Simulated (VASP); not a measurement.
Here is a VASP 6.6.1 calculation.

The input INCAR:

```
PREC = Accurate ; ENCUT = 500
EDIFF = 1E-6 ; ISMEAR = 0
SIGMA = 0.05 ; LREAL = False
LASPH = True ; NELM = 120
ALGO = Normal ; ISIF = 2
LWAVE = False ; LCHARG = False
GGA = PE ; NBANDS = 11
GGA_COMPAT = False
```

KPOINTS

```
regular mesh
0
Gamma
  8 8 8
```

Contents of POSCAR:

```
AlAs
1.0
    0.0000000000      2.8158605284      2.8158605284
    2.8158605284      0.0000000000      2.8158605284
    2.8158605284      2.8158605284      0.0000000000
Al As
1 1
Direct
    0.0000000000      0.0000000000      0.0000000000
    0.7500000000      0.7500000000      0.7500000000
```

Potentials or basis: VASP PAW PBE potentials, release 64 (Al, As).

Launch:

```sh
$ cat potpaw_PBE.64/Al/POTCAR potpaw_PBE.64/As/POTCAR > POTCAR
$ mpirun -np 1 vasp_std > vasp.out
```

Predict the pressure.

4.0 GPa.

What does it give for the band gap on the k mesh?

1.41 eV (least direct gap 2.18 eV).

Caveat: the cell differs from its parent crystal (the cell strained); the cell stands under pressure. A k mesh can miss the band edges.

Time and hardware: the PBE single point behind this (2 atoms in its input) took 10 s (wall time) on one MPI rank of Intel Xeon 6975P-C (Granite Rapids). The host was shared with other jobs, which can slow a run.
